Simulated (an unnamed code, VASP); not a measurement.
## One calculation of MoS2, two programs

```xyz
3
Lattice="1.5855 0.9154 6.1150 -1.5855 0.9154 6.1150 0.0000 -1.8308 6.1150" Properties=species:S:1:pos:R:3 pbc="T T T"
Mo    0.0000    0.0000    0.0000
S     0.0000    0.0000   13.7587
S     0.0000    0.0000    4.5862
```

Alike in both runs: task single point; functional r2SCAN; k mesh 7 × 7 × 7; occupations gaussian, width 0.05 eV; collinear spin; Hubbard terms Mo d U = 4.0 eV.

```csv
,VASP,unnamed code
version,VASP 6.6.1,unnamed code
potentials or method,"VASP PAW PBE potentials, release 64 (Mo_sv, S)","scalar-relativistic, plane waves, PAW"
plane-wave cutoff (eV),520,500
valence electrons in the cell,26,26
```

```tsv
	VASP	unnamed code	unnamed code less VASP
gap on the k mesh at the Fermi level (eV)	none	none	-
pressure (GPa)	10.4	19.2	+8.85
traceless stress, the component that is largest in VASP (GPa)	0.11	-7.20	-7.313
rms of the force components (eV/Å)	0.494	0.582	+0.0878
net moment per atom (μB)	0.05	0.58	+0.529
size of the moment on the site where the two differ most (μB)	0.17	1.33	+1.168
```

The net moments are unlike, so the other rows may belong to different states. VASP's potentials were made for PBE, not for r2SCAN. Site moments also hang on the region over which each program counts them. The programs project onto different local orbitals, so the same U acts differently, and such runs can settle in different states. Atom by atom the forces differ by 0.088 eV/Å (rms over components). A gap of «none» marks a metal or a gap that the smearing closes. The unnamed code's warnings: filled band counts differ across k points, stability check not made.

How long it took:

|  | VASP | unnamed code |
| --- | --- | --- |
| wall time | not given | 9.5 s |
| run on | 1 core | 4 threads |
| processor | AMD EPYC 9R45 (Zen 5) | Arm Neoverse V1 |
| launch command | `mpirun -np 1 vasp_std > vasp.out` | `dft run input.yaml --threads 4 --pin off --max-ram 6144MiB --backend cpu --events-out ev --progress --plain --runs-dir out` |

Each run was timed once on a host shared with other jobs, which can slow it. A time includes anything else that the run computed. The unnamed code was a development build. These times show the scale of the cost.
